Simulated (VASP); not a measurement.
## Li3H3S: single point with LDA

Li3H3S, a slab with vacuum:

```xyz
7
Lattice="2.8804 0.0000 0.0000 1.4402 2.4945 0.0000 0.0000 0.0000 22.8796" Properties=species:S:1:pos:R:3 pbc="T T T"
Li    0.0000    0.0000    7.4500
Li    2.8804    1.6630    9.8018
Li    1.4402    0.8315   12.1537
H     1.4402    0.8315    8.6259
H     4.3206    2.4945   10.9778
H     2.8804    1.6630   13.3296
S     2.8804    1.6630   15.4296
```

```json
{
  "Program": "VASP 6.6.1",
  "Task": "single point",
  "Functional": "LDA",
  "Potentials or basis": "VASP PAW LDA potentials, release 64 (Li_sv, H, S)",
  "Cutoff": "650 eV",
  "k mesh": "6 × 6 × 1",
  "Occupations": "fermi-dirac, width 0.1 eV",
  "Spin": "no spin polarisation"
}
```

```
Largest force          : 0.628 eV/Å
Band gap on the k mesh : zero (bands 9 and 10 overlap by 0.03 eV)
```

Forces on the atoms (eV/Å):
```
Li   0.000  0.000  0.377
Li   0.000  0.000  0.394
Li   0.000  0.000  0.261
H    0.000  0.000 -0.457
H    0.000  0.000 -0.366
H    0.000  0.000  0.418
S    0.000  0.000 -0.628
```

Levels at points of the mesh, in eV from the Fermi level:
```
           k point  band 6  band 7  band 8  band 9  band 10  band 11  band 12  band 13
(0.00, 0.00, 0.00)   -6.09   -5.16   -1.60   -1.05     2.35     2.35     3.21     4.42
(0.50, 0.00, 0.00)   -4.59   -3.48   -2.64    0.13     0.48     1.07     2.81     3.90
```

Run time: 74 s on 1 thread of Intel(R) Xeon(R) Processor (Emerald Rapids), with other jobs on the host, peak memory 0.26 GiB.

Caveat: the k points lie up to 0.42 Å⁻¹ apart.
